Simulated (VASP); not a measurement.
# MgSe (Fm-3m) in VASP: G0W0 quasiparticle levels with LDA

Aim: the G0W0 quasiparticle levels of MgSe with LDA.

All numbers are computed with VASP 6.6.1; they aren't measurements. Logs are shortened: lines on timing, memory, paths and dates and some standing lists are left out, and cuts for length are marked.

**1. The cell of the first run**

It takes space group Fm-3m (No. 225, cubic). Conventional cell: a = 5.473 Å, b = 5.473 Å, c = 5.473 Å, α = 90.00°, β = 90.00°, γ = 90.00°. Mg (site symmetry m-3m) has 6 Se at 2.74 Å within 3.6 Å. Se (site symmetry m-3m) has 6 Mg at 2.74 Å within 3.6 Å.

**2. G0W0 quasiparticle levels, LDA**

File POSCAR:

```
MgSe
1.0
    0.0000000000      2.7362756107      2.7362756107
    2.7362756107      0.0000000000      2.7362756107
    2.7362756107      2.7362756107      0.0000000000
Mg Se
1 1
Direct
    0.0000000000      0.0000000000      0.0000000000
    0.5000000000      0.5000000000      0.5000000000
```

File INCAR.step1:

```
  PREC = Accurate
  ENCUT = 500
  EDIFF = 1E-8
  ISMEAR = 0
  SIGMA = 0.01
  LREAL = F
  LASPH = T
  NELM = 80
  ALGO = Normal
  LWAVE = T
  LCHARG = F
```

File INCAR.step2:

```
  PREC = Accurate
  ENCUT = 500
  EDIFF = 1E-8
  ISMEAR = 0
  SIGMA = 0.01
  LREAL = F
  LASPH = T
  NELM = 1
  ALGO = Exact
  LWAVE = T
  LCHARG = F
  NBANDS = 34
  LOPTICS = T
  ISTART = 1
```

File INCAR.step3:

```
  PREC = Accurate
  ENCUT = 500
  EDIFF = 1E-8
  ISMEAR = 0
  SIGMA = 0.01
  LREAL = F
  LASPH = T
  ALGO = EVGW0
  LWAVE = F
  LCHARG = F
  NELMGW = 1
  NBANDS = 34
  ENCUTGW = 60
  NOMEGA = 48
  PRECFOCK = Fast
  ISTART = 1
  NBANDSGW = 12
```

File KPOINTS:

```
Automatic mesh
0
Gamma
  6 6 6
```

Potentials or basis: VASP PAW LDA potentials, release 64 (Mg_GW, Se_GW).

Run with:

```console
$ cat potpaw_LDA.64/Mg_GW/POTCAR potpaw_LDA.64/Se_GW/POTCAR > POTCAR
$ cp INCAR.step1 INCAR
$ mpirun -np 1 vasp_std > vasp.out
$ cp INCAR.step2 INCAR
$ mpirun -np 1 vasp_std > vasp.out
$ cp INCAR.step3 INCAR
$ mpirun -np 1 vasp_std > vasp.out
```

OUTCAR:

```text
PREC = Accurate
   ENCUT = 500
   EDIFF = 1E-8
   ISMEAR = 0
   LREAL = F
   LASPH = T
   NELMGW = 1
   ENCUTGW = 60
   PRECFOCK = Fast
   ISTART = 1

 ion  position               nearest neighbor table
   1  0.000  0.000  0.000-
   2  0.500  0.500  0.500-

  LATTYP: Found a face centered cubic cell.
 ALAT       =     5.4725512214

  Lattice vectors:

 A1 = (   0.0000000000,   2.7362756107,   2.7362756107)
 A2 = (   2.7362756107,   0.0000000000,   2.7362756107)
 A3 = (   2.7362756107,   2.7362756107,   0.0000000000)

Analysis of symmetry for initial positions (statically):
=====================================================================
 Subroutine PRICEL returns:
 Original cell was already a primitive cell.

 Routine SETGRP: Setting up the symmetry group for a
 face centered cubic supercell.

 Subroutine GETGRP returns: Found 48 space group operations
 (whereof 48 operations were pure point group operations)
 out of a pool of 48 trial point group operations.

The static configuration has the point symmetry O_h .

Analysis of symmetry for dynamics (positions and initial velocities):
=====================================================================
 Subroutine PRICEL returns:
 Original cell was already a primitive cell.

 Routine SETGRP: Setting up the symmetry group for a
 face centered cubic supercell.

 Subroutine GETGRP returns: Found 48 space group operations
 (whereof 48 operations were pure point group operations)
 out of a pool of 48 trial point group operations.

The dynamic configuration has the point symmetry O_h .

 Subroutine INISYM returns: Found 48 space group operations
 (whereof 48 operations are pure point group operations),
 and found     1 'primitive' translations

----------------------------------------------------------------------------------------

                                     Primitive cell

  volume of cell :      40.9741

  direct lattice vectors                    reciprocal lattice vectors
     0.000000000  2.736275611  2.736275611    -0.182730131  0.182730131  0.182730131
     2.736275611  0.000000000  2.736275611     0.182730131 -0.182730131  0.182730131
     2.736275611  2.736275611  0.000000000     0.182730131  0.182730131 -0.182730131

  length of vectors
     3.869678079  3.869678079  3.869678079     0.316497870  0.316497870  0.316497870

  position of ions in fractional coordinates (direct lattice)
     0.000000000  0.000000000  0.000000000
     0.500000000  0.500000000  0.500000000

  ion indices of the primitive-cell ions
   primitive index   ion index
                 1           1
                 2           2

----------------------------------------------------------------------------------------

 KPOINTS: Automatic mesh

Automatic generation of k-mesh.
 Grid dimensions read from file:
 generate k-points for:    6    6    6

 Generating k-lattice:

  Cartesian coordinates                     Fractional coordinates (reciprocal lattice)
    -0.030455022  0.030455022  0.030455022     0.166666667  0.000000000  0.000000000
     0.030455022 -0.030455022  0.030455022     0.000000000  0.166666667  0.000000000
     0.030455022  0.030455022 -0.030455022     0.000000000  0.000000000  0.166666667

  Length of vectors
     0.052749645  0.052749645  0.052749645

  Shift w.r.t. Gamma in fractional coordinates (k-lattice)
     0.000000000  0.000000000  0.000000000

 Subroutine IBZKPT returns following result:
 ===========================================

 Found     16 irreducible k-points:

 Following reciprocal coordinates:
            Coordinates               Weight
  0.000000  0.000000  0.000000      1.000000
  0.166667  0.000000  0.000000      8.000000
  0.333333  0.000000  0.000000      8.000000
  0.500000  0.000000  0.000000      4.000000
  0.166667  0.166667  0.000000      6.000000
  0.333333  0.166667  0.000000     24.000000
[... 8 lines left out ...]
 -0.333333  0.333333  0.166667     24.000000
 -0.333333  0.500000  0.166667     12.000000
   k-points           NKPTS =     16   k-points in BZ     NKDIM =    216   number of bands    NBANDS=     34
   number of dos      NEDOS =    301   number of ions     NIONS =      2
   total plane-waves  NPLWV =  21952
   dimension x,y,z NGX =    28 NGY =   28 NGZ =   28
   dimension x,y,z NGXF=    56 NGYF=   56 NGZF=   56
   ions per type =               1   1
   NGX,Y,Z   is equivalent  to a cutoff of  12.03, 12.03, 12.03 a.u.
   NGXF,Y,Z  is equivalent  to a cutoff of  24.06, 24.06, 24.06 a.u.
 SYSTEM =  unknown system
   PREC   = accura    normal or accurate (medium, high low for compatibility)
   ISTART =      1    job   : 0-new  1-cont  2-samecut
   ICHARG =      0    charge: 1-file 2-atom 10-const
   ISPIN  =      1    spin polarized calculation?
   LNONCOLLINEAR =      F non collinear calculations
   LSORBIT =      F    spin-orbit coupling
   LASPH  =      T    aspherical Exc in radial PAW
   ENCUT  =  500.0 eV  36.75 Ry    6.06 a.u.   7.06  7.06  7.06*2*pi/ulx,y,z
   NELM   =     60;   NELMIN=  2; NELMDL=  0     # of ELM steps
   EDIFF  = 0.1E-07   stopping-criterion for ELM
   LREAL  =      F    real-space projection
   EDIFFG = 0.1E-06   stopping-criterion for IOM
   NSW    =      0    number of steps for IOM
   IBRION =     -1    ionic relax: 0-MD 1-quasi-New 2-CG
   NFREE  =      0    steps in history (QN), initial steepest desc. (CG)
   ISIF   =      0    stress and relaxation
   ISYM   =      3    0-nonsym 1-usesym 2-fastsym
   POTIM  = 0.5000    time-step for ionic-motion
   TEBEG  =    0.0;   TEEND  =   0.0 temperature during run
   PSTRESS=    0.0 pullay stress
   NELECT =       8.0000    total number of electrons
   NUPDOWN=      -1.0000    fix difference up-down
   EMIN   =  10.00;   EMAX   =-10.00  energy-range for DOS
   EFERMI =   0.00;   METHOD = LEGACY
   ISMEAR =     0;   SIGMA  =   0.01  broadening in eV -4-tet -1-fermi 0-gaus
   EFERMI_NEDOS =   21; number of points for ismear=-14 and -15
   IALGO  =     38    algorithm
   IMIX   =      4    mixing-type and parameters
     AMIX     =   0.40;   BMIX     =  1.00
     AMIX_MAG =   1.60;   BMIX_MAG =  1.00
  volume/ion in A,a.u.               =      20.49       138.25
  Fermi-wavevector in a.u.,A,eV,Ry     =   0.949733  1.794736 12.272364  0.901993
  Thomas-Fermi vector in A             =   2.078044
   LORBIT       =      0    0 simple, 1 ext, 2 COOP (PROOUT), +10 PAW based schemes
   GGA     = CA    functional components
   LHFCALC =     T    Hartree Fock is set to
   PRECFOCK=fast      Normal, Fast or Accurate (Low or Medium for compatibility)
   ENCUT4O =  -1.0   cutoff for four orbital integrals eV
   NKREDX  =     1    reduce k-point grid by
   NKREDY  =     1    reduce k-point grid by
   NKREDZ  =     1    reduce k-point grid by
   AEXX    =    1.0000 exact exchange contribution
   HFSCREEN=    0.0000 screening length (either q_TF or 0.3 A-1)
   HFSCREENC=   0.0000 screening length for correlation (either q_TF or 0.3 A-1)
   ENCUTFOCK=  -1.0 apply spherical cutoff to Coloumb kernel
   IVDW    =     0    specifies the selected vdW correction
   LEPSILON=     F    determine dielectric tensor
   LRPA    =     F    only Hartree local field effects (RPA)
   LRPAFORCE           =     F    calculate RPA forces
   ENCUTGW             =  60.0    cutoff for response function in eV
   ENCUTGWSOFT         =  48.0    soft cutoff for Coulomb kernel in GW response function in eV
   ENCUTLF             =  -1.0    cutoff for local field effects
   NELMGW              =     1    number of iterations in solving QP/BSE equation
   NELMHF              =     1    number of iterations in the inner HF iteration
   NKREDLFX            =     1    NKREDLFY  =   1   NKREDLFZ  =   1
 non-spin polarized calculation
 Gauss-broadening in eV      SIGMA  =   0.01
  energy-cutoff  :      500.00
  volume of cell :       40.97
 maximum number of plane-waves:      1056
  NGX = 16; NGY = 16; NGZ = 16
   NGX = 15   NGY = 15   NGZ = 15
 maximum number of plane-waves:        51
 NGX is ok and might be reduce to    14

 QP shifts <psi_nk| G(iteration)W_0 |psi_nk>: iteration 1
 for sc-GW calculations column KS-energies equals QP-energies in previous step
 and V_xc(KS)=  KS-energies - (<T + V_ion + V_H > + <T+V_H+V_ion>^1  + <V_x>^1)

 k-point   1 :       0.0000    0.0000    0.0000
  band No.  KS-energies  QP-energies   sigma(KS)   V_xc(KS)     V^pw_x(r,r')   Z            occupation Imag(sigma)

      1      -9.8357     -10.0209     -12.5054     -12.2344     -19.6520       0.6836       2.0000       1.3509
      2       3.0701       2.9552     -12.4703     -12.3221     -14.5577       0.7753       2.0000       0.0622
      3       3.0701       2.9552     -12.4703     -12.3221     -14.5577       0.7753       2.0000       0.0622
      4       3.0701       2.9552     -12.4703     -12.3221     -14.5577       0.7753       2.0000       0.0622
      5       5.3759       6.4900      -8.4823      -9.8814      -5.3567       0.7963       0.0000      -0.0649
      6      10.4324      11.2438      -7.7714      -8.8133      -3.8043       0.7788       0.0000      -0.1102
      7      10.4324      11.2438      -7.7714      -8.8133      -3.8043       0.7788       0.0000      -0.1102
      8      10.4324      11.2438      -7.7714      -8.8133      -3.8043       0.7788       0.0000      -0.1102
      9      12.9861      13.9803      -8.3195      -9.6227      -3.9974       0.7629       0.0000      -0.2176
     10      12.9861      13.9803      -8.3195      -9.6227      -3.9974       0.7629       0.0000      -0.2176
     11      13.9346      14.3828      -6.8850      -7.4832      -1.8607       0.7492       0.0000      -0.2795
     12      13.9885      14.9381      -7.4874      -8.7733      -2.1905       0.7385       0.0000      -0.3895

 k-point   2 :       0.1667    0.0000    0.0000
  band No.  KS-energies  QP-energies   sigma(KS)   V_xc(KS)     V^pw_x(r,r')   Z            occupation Imag(sigma)
[... 225 lines left out ...]
      1      -8.4014      -8.3591     -13.1201     -13.1807     -19.9415       0.6991       2.0000       1.0867
      2      -0.7289      -1.1855     -11.0806     -10.4518     -14.1632       0.7261       2.0000       0.1581
      3       0.4140       0.0245     -11.3665     -10.8436     -14.0247       0.7448       2.0000       0.1094
      4       0.6708       0.3780     -11.1583     -10.7680     -13.5960       0.7500       2.0000       0.0980
      5       6.4869       7.4671      -8.4165      -9.6672      -5.2051       0.7837       0.0000      -0.0735
      6       8.8149       9.5824      -7.9949      -8.9740      -4.2766       0.7838       0.0000      -0.0904
      7      11.0615      12.0938      -8.1434      -9.5091      -3.7122       0.7559       0.0000      -0.1860
      8      12.4220      13.3847      -8.7556     -10.0376      -4.2952       0.7510       0.0000      -0.2106
      9      15.3273      16.4008      -8.4379      -9.8925      -3.0279       0.7380       0.0000      -0.5279
     10      16.6563      17.6591      -8.1418      -9.4809      -2.6736       0.7488       0.0000      -0.6261
     11      17.4769      18.6648      -8.4600     -10.0120      -3.2871       0.7654       0.0000      -0.6345
     12      19.2203      20.2287      -8.8066     -10.1307      -3.6159       0.7615       0.0000      -0.6814
```

It took 3.2 min on 1 thread of Intel Xeon Platinum 8375C at 2.90GHz (Ice Lake), shared host; peak memory 0.51 GiB.

Results:

```yaml
Quasiparticle_gap: 2.65 eV
Least_direct_quasiparticle_gap: 3.53 eV
Band_gap_of_the_starting_levels_on_the_mesh: 1.62 eV
Least_direct_gap_of_the_starting_levels_on_the_mesh: 2.31 eV
```

Caveat: bands, screening cutoff and mesh are small and nothing is extrapolated, so the quasiparticle values aren't converged.
